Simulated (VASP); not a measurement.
Wanted: the native input for a VASP 6.6.1 run.

```
Task                   : single point
Functional             : LDA
Potentials or basis    : VASP PAW LDA potentials, release 64 (B, N)
Cutoff                 : 600 eV
k mesh                 : 12 × 12 × 12
Occupations            : gaussian, width 0.01 eV
Spin                   : no spin polarisation
Dipole correction      : no
Further INCAR settings : ALGO = Normal; EDIFF = 1e-06; NBANDS = 11
```

The structure of BN lies in POSCAR:

```
BN
1.0
    1.2443010429      0.7183975420      3.2243181152
   -1.2443010429      0.7183975420      3.2243181152
    0.0000000000     -1.4367950841      3.2243181152
B N
1 1
Direct
    0.9997390147      0.9997390147      0.9997390147
    0.3326939853      0.3326939853      0.3326939853
```

The input as run:

INCAR

```
SYSTEM = BN
  PREC = Accurate
  ENCUT = 600
  EDIFF = 1E-6
  ISMEAR = 0
  SIGMA = 0.01
  LREAL = .FALSE.
  LASPH = .TRUE.
  NELM = 120
  ALGO = Normal
  ISIF = 2
  LWAVE = .FALSE.
  LCHARG = .FALSE.
  GGA = CA
  NBANDS = 11
  GGA_COMPAT = .FALSE.
```

KPOINTS

```
regular mesh
0
G
  12 12 12
  0 0 0
```

Potentials or basis: VASP PAW LDA potentials, release 64 (B, N).

The run is started by

```sh
$ cat potpaw_LDA.64/B/POTCAR potpaw_LDA.64/N/POTCAR > POTCAR
$ mpirun -np 1 vasp_std > vasp.out
```

Results of the run:

The pressure is 0.3 GPa and the band gap on the k mesh is 4.02 eV (least direct gap 4.61 eV).

Run time: 78 s on 1 thread of Intel Xeon 8259CL (shared host), peak memory 0.17 GiB.
